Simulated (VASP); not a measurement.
# Zr (P6_3/mmc) in VASP: a series of runs

Runs on Zr. Level: LDA. Tasks: electric field gradients.

Program: VASP 6.6.1. These are calculated values, not measurements. Logs are shortened: lines on timing, memory, paths and dates and some standing lists are left out, and cuts for length are marked.

### 1 The cell of the first run

The structure is hexagonal, space group P6_3/mmc (No. 194). The conventional cell has a = 3.232 Å, b = 3.232 Å, c = 5.250 Å, α = 90.00°, β = 90.00°, γ = 120.00°. Zr (site symmetry -6m2) has 12 Zr at 3.22 to 3.23 Å within 4.2 Å.

### 2 Electric field gradients, LDA (zz strain of +2 %)

Contents of INCAR:

```
PREC = Accurate
ENCUT = 400
EDIFF = 1E-8
ISMEAR = -1
SIGMA = 0.03
LREAL = False
LASPH = True
NELM = 120
ALGO = Normal
ISIF = 2
LWAVE = False
LCHARG = False
GGA = CA
LEFG = True
NBANDS = 19
GGA_COMPAT = False
```

Contents of KPOINTS:

```
Automatic mesh
0
Gamma
  13 13 7
```

Contents of POSCAR:

```
Zr
1.0
    3.2319982225      0.0000000000      0.0000000000
   -1.6159991112      2.7989925656      0.0000000000
    0.0000000000      0.0000000000      5.2499400000
Zr
2
Direct
    0.3333333333      0.6666666667      0.2500000000
    0.6666666667      0.3333333333      0.7500000000
```

Potentials or basis: VASP PAW LDA potentials, release 64 (Zr_sv).

On the command line:

```
> cat potpaw_LDA.64/Zr_sv/POTCAR > POTCAR
> mpirun -np 1 vasp_std > vasp.out
```

OUTCAR:

```text
PREC = Accurate
   ENCUT = 400
   EDIFF = 1E-8
   ISMEAR = -1
   LREAL = False
   LASPH = True
   NELM = 120
   ISIF = 2
   GGA = CA

 ion  position               nearest neighbor table
   1  0.333  0.667  0.250-   2 3.22   2 3.22   2 3.22   2 3.22   2 3.22   2 3.22
   2  0.667  0.333  0.750-   1 3.22   1 3.22   1 3.22   1 3.22   1 3.22   1 3.22

  LATTYP: Found a hexagonal cell.
 ALAT       =     3.2319982225
 C/A-ratio  =     1.6243635171

  Lattice vectors:

 A1 = (   3.2319982225,   0.0000000000,   0.0000000000)
 A2 = (  -1.6159991112,   2.7989925656,   0.0000000000)
 A3 = (   0.0000000000,   0.0000000000,   5.2499400000)

Analysis of symmetry for initial positions (statically):
=====================================================================
 Subroutine PRICEL returns:
 Original cell was already a primitive cell.

 Routine SETGRP: Setting up the symmetry group for a
 hexagonal supercell.

 Subroutine GETGRP returns: Found 24 space group operations
 (whereof 12 operations were pure point group operations)
 out of a pool of 24 trial point group operations.

The static configuration has the point symmetry D_3d.
 The point group associated with its full space group is D_6h.

Analysis of symmetry for dynamics (positions and initial velocities):
=====================================================================
 Subroutine PRICEL returns:
 Original cell was already a primitive cell.

 Routine SETGRP: Setting up the symmetry group for a
 hexagonal supercell.

 Subroutine GETGRP returns: Found 24 space group operations
 (whereof 12 operations were pure point group operations)
 out of a pool of 24 trial point group operations.

The dynamic configuration has the point symmetry D_3d.
 The point group associated with its full space group is D_6h.

 Subroutine INISYM returns: Found 24 space group operations
 (whereof 12 operations are pure point group operations),
 and found     1 'primitive' translations

----------------------------------------------------------------------------------------

                                     Primitive cell

  volume of cell :      47.4927

  direct lattice vectors                    reciprocal lattice vectors
     3.231998223  0.000000000  0.000000000     0.309406111  0.178635701  0.000000000
    -1.615999111  2.798992566  0.000000000     0.000000000  0.357271403  0.000000000
     0.000000000  0.000000000  5.249940000     0.000000000  0.000000000  0.190478367

  length of vectors
     3.231998223  3.231998222  5.249940000     0.357271403  0.357271403  0.190478367

  position of ions in fractional coordinates (direct lattice)
     0.333333333  0.666666667  0.250000000
     0.666666667  0.333333333  0.750000000

  ion indices of the primitive-cell ions
   primitive index   ion index
                 1           1
                 2           2

----------------------------------------------------------------------------------------

 KPOINTS: Automatic mesh

Automatic generation of k-mesh.
 Grid dimensions read from file:
 generate k-points for:   13   13    7

 Generating k-lattice:

  Cartesian coordinates                     Fractional coordinates (reciprocal lattice)
     0.023800470  0.013741208  0.000000000     0.076923077  0.000000000  0.000000000
     0.000000000  0.027482416  0.000000000     0.000000000  0.076923077  0.000000000
     0.000000000  0.000000000  0.027211195     0.000000000  0.000000000  0.142857143

  Length of vectors
     0.027482416  0.027482416  0.027211195

  Shift w.r.t. Gamma in fractional coordinates (k-lattice)
     0.000000000  0.000000000  0.000000000

 Subroutine IBZKPT returns following result:
 ===========================================

 Found     84 irreducible k-points:

 Following reciprocal coordinates:
            Coordinates               Weight
  0.000000  0.000000  0.000000      1.000000
  0.076923  0.000000  0.000000      6.000000
  0.153846  0.000000  0.000000      6.000000
  0.230769  0.000000  0.000000      6.000000
  0.307692  0.000000  0.000000      6.000000
  0.384615  0.000000  0.000000      6.000000
[... 16 lines left out ...]
  0.076923  0.000000  0.142857     12.000000
  0.153846  0.000000  0.142857     12.000000
 [... further k-points ...]
   k-points           NKPTS =     84   k-points in BZ     NKDIM =     84   number of bands    NBANDS=     19
   number of dos      NEDOS =    301   number of ions     NIONS =      2
   total plane-waves  NPLWV =  20736
   dimension x,y,z NGX =    24 NGY =   24 NGZ =   36
   dimension x,y,z NGXF=    48 NGYF=   48 NGZF=   72
   ions per type =               2
   NGX,Y,Z   is equivalent  to a cutoff of  12.35, 12.35, 11.40 a.u.
   NGXF,Y,Z  is equivalent  to a cutoff of  24.69, 24.69, 22.80 a.u.
 SYSTEM =  unknown system
   PREC   = accura    normal or accurate (medium, high low for compatibility)
   ISTART =      0    job   : 0-new  1-cont  2-samecut
   ICHARG =      2    charge: 1-file 2-atom 10-const
   ISPIN  =      1    spin polarized calculation?
   LNONCOLLINEAR =      F non collinear calculations
   LSORBIT =      F    spin-orbit coupling
   LASPH  =      T    aspherical Exc in radial PAW
   ENCUT  =  400.0 eV  29.40 Ry    5.42 a.u.   5.27  5.27  8.56*2*pi/ulx,y,z
   NELM   =    120;   NELMIN=  2; NELMDL= -5     # of ELM steps
   EDIFF  = 0.1E-07   stopping-criterion for ELM
   LREAL  =      F    real-space projection
   EDIFFG = 0.1E-06   stopping-criterion for IOM
   NSW    =      0    number of steps for IOM
   IBRION =     -1    ionic relax: 0-MD 1-quasi-New 2-CG
   NFREE  =      0    steps in history (QN), initial steepest desc. (CG)
   ISIF   =      2    stress and relaxation
   ISYM   =      2    0-nonsym 1-usesym 2-fastsym
   POTIM  = 0.5000    time-step for ionic-motion
   TEBEG  =    0.0;   TEEND  =   0.0 temperature during run
   PSTRESS=    0.0 pullay stress
   NELECT =      24.0000    total number of electrons
   NUPDOWN=      -1.0000    fix difference up-down
   EMIN   =  10.00;   EMAX   =-10.00  energy-range for DOS
   EFERMI =   0.00;   METHOD = LEGACY
   ISMEAR =    -1;   SIGMA  =   0.03  broadening in eV -4-tet -1-fermi 0-gaus
   EFERMI_NEDOS =   21; number of points for ismear=-14 and -15
   IALGO  =     38    algorithm
   IMIX   =      4    mixing-type and parameters
     AMIX     =   0.40;   BMIX     =  1.00
     AMIX_MAG =   1.60;   BMIX_MAG =  1.00
  volume/ion in A,a.u.               =      23.75       160.25
  Fermi-wavevector in a.u.,A,eV,Ry     =   1.303976  2.464157 23.134703  1.700353
  Thomas-Fermi vector in A             =   2.434942
   LORBIT       =      0    0 simple, 1 ext, 2 COOP (PROOUT), +10 PAW based schemes
   GGA     = CA    functional components
   LHFCALC =     F    Hartree Fock is set to
   AEXX    =    0.0000 exact exchange contribution
   IVDW    =     0    specifies the selected vdW correction
   LEPSILON=     F    determine dielectric tensor
   LRPA    =     F    only Hartree local field effects (RPA)
 non-spin polarized calculation
  energy-cutoff  :      400.00
  volume of cell :       47.49
 maximum number of plane-waves:       876
 NGX is ok and might be reduce to    24

 number of electron      24.0000000 magnetization

 Free energy of the ion-electron system (eV)
  ---------------------------------------------------
  ext. energy  EPLUGINS =         0.00000000
  ---------------------------------------------------
  free energy    TOTEN  =       -18.48636696 eV

  energy without entropy =      -18.47975804  energy(sigma->0) =      -18.48306250

 E-fermi :   8.5763     XC(G=0): -11.2055

 val. band max:        8.5661523336   @ k =   0.3077   0.3077   0.2857
 cond. band min:       8.5844752306   @ k =   0.2308   0.1538   0.4286
 fundamental gap:      0.0183228970
 Fermi energy:         8.5762616464

 k-point     1 :       0.0000    0.0000    0.0000
  band No.  band energies     occupation
      1     -40.0186      2.00000
      2     -39.8832      2.00000
      3     -18.6419      2.00000
      4     -17.8103      2.00000
      5     -17.8103      2.00000
      6     -17.7172      2.00000
[... 11 lines left out ...]
     18      10.7612      0.00000
     19      12.9064      0.00000
[... 485 lines left out ...]
 k-point    24 :       0.1538    0.0000    0.1429
  band No.  band energies     occupation
      1     -39.9875      2.00000
      2     -39.8777      2.00000
      3     -18.5405      2.00000
      4     -17.9538      2.00000
      5     -17.8805      2.00000
      6     -17.8506      2.00000
[... 11 lines left out ...]
     18      10.7673      0.00000
     19      13.1748      0.00000

 [... further k-points ...]

------------------------ aborting loop because EDIFF is reached ----------------------------------------

  FORCE on cell =-STRESS in cart. coord.  units (eV):
  Direction    XX          YY          ZZ          XY          YZ          ZX
  --------------------------------------------------------------------------------------
  -------------------------------------------------------------------------------------
  Total       -2.2628921     -2.2628921     -2.4791089     -0.0000000      0.0000000      0.0000000
  in kB      -76.3391355    -76.3391355    -83.6332517     -0.0000000      0.0000000      0.0000000
  external PRESSURE =     -78.7705076 kB  Pullay stress =       0.0000000 kB

 VOLUME and BASIS-vectors are now :
 -----------------------------------------------------------------------------
  energy-cutoff  :      400.00
  volume of cell :       47.49
      direct lattice vectors                 reciprocal lattice vectors
     3.231998223  0.000000000  0.000000000     0.309406111  0.178635701  0.000000000
    -1.615999111  2.798992566  0.000000000     0.000000000  0.357271403  0.000000000
     0.000000000  0.000000000  5.249940000     0.000000000  0.000000000  0.190478367

 POSITION                                       TOTAL-FORCE (eV/Angst)
 -----------------------------------------------------------------------------------
     -0.00000      1.86600      1.31248        -0.000000     -0.000000      0.000000
      1.61600      0.93300      3.93745         0.000000      0.000000      0.000000
 -----------------------------------------------------------------------------------
    total drift:                               -0.000000      0.000000     -0.000000

  FREE ENERGIE OF THE ION-ELECTRON SYSTEM (eV)
  ---------------------------------------------------
  free  energy   TOTEN  =       -18.4863669599 eV

  energy  without entropy=      -18.4797580376  energy(sigma->0) =      -18.48306250

 Electric field gradients (V/A^2)
---------------------------------------------------------------------
 ion       V_xx      V_yy      V_zz      V_xy      V_xz      V_yz
---------------------------------------------------------------------
   1     -13.917   -13.917    27.834     0.000     0.000    -0.000
   2     -13.917   -13.917    27.834     0.000    -0.000     0.000
---------------------------------------------------------------------

 Electric field gradients after diagonalization (V/A^2)
 (convention: |V_zz| > |V_xx| > |V_yy|)
----------------------------------------------------------------------
 ion       V_xx      V_yy      V_zz     asymmetry (V_yy - V_xx)/ V_zz
----------------------------------------------------------------------
   1     -13.917   -13.917    27.834       0.000
   2     -13.917   -13.917    27.834       0.000
----------------------------------------------------------------------

           NMR quadrupolar parameters

 Cq : quadrupolar parameter    Cq=e*Q*V_zz/h
 eta: asymmetry parameters     (V_yy - V_xx)/ V_zz
 Q  : nuclear electric quadrupole moment in mb (millibarn)
----------------------------------------------------------------------
 ion       Cq(MHz)       eta       Q (mb)
----------------------------------------------------------------------
   1       0.067       0.000       1.000
   2       0.067       0.000       1.000
----------------------------------------------------------------------
```

Wall time 33 s (1 thread of Intel Xeon (Emerald Rapids), shared host); peak memory 0.16 GiB.

What came out:

- Free energy: -18.4864 eV
- Pressure: -7.9 GPa
- Band gap on the k mesh: zero (bands 12 and 13 overlap by 1.07 eV)
- Largest electric field gradient by atom: Zr +27.8 V/Å²

Stress tensor (GPa, compression positive):
```
-7.63  0.00  0.00
 0.00 -7.63  0.00
 0.00  0.00 -8.36
```

Levels at points of the mesh, in eV from the Fermi level:
```csv
k point,band 8,band 9,band 10,band 11,band 12,band 13,band 14,band 15,band 16,band 17
"(0.00, 0.00, 0.00)",-26.26,-5.60,-3.00,0.81,0.85,0.85,1.03,1.48,1.48,2.18
```

Electric field gradients, principal values (V/Å²):
| atom | least | middle | greatest (by size) |
| --- | --- | --- | --- |
| 1 Zr | -13.917 | -13.917 | 27.834 |
| 2 Zr | -13.917 | -13.917 | 27.834 |

Caveat: the cell differs from its parent crystal (zz strain of +2 %); the cell stands under tension; without QUAD_EFG the Cq values of the log hold for a quadrupole moment of 1 mb, not for the nuclei.

(Continued in part 2 of 3.)
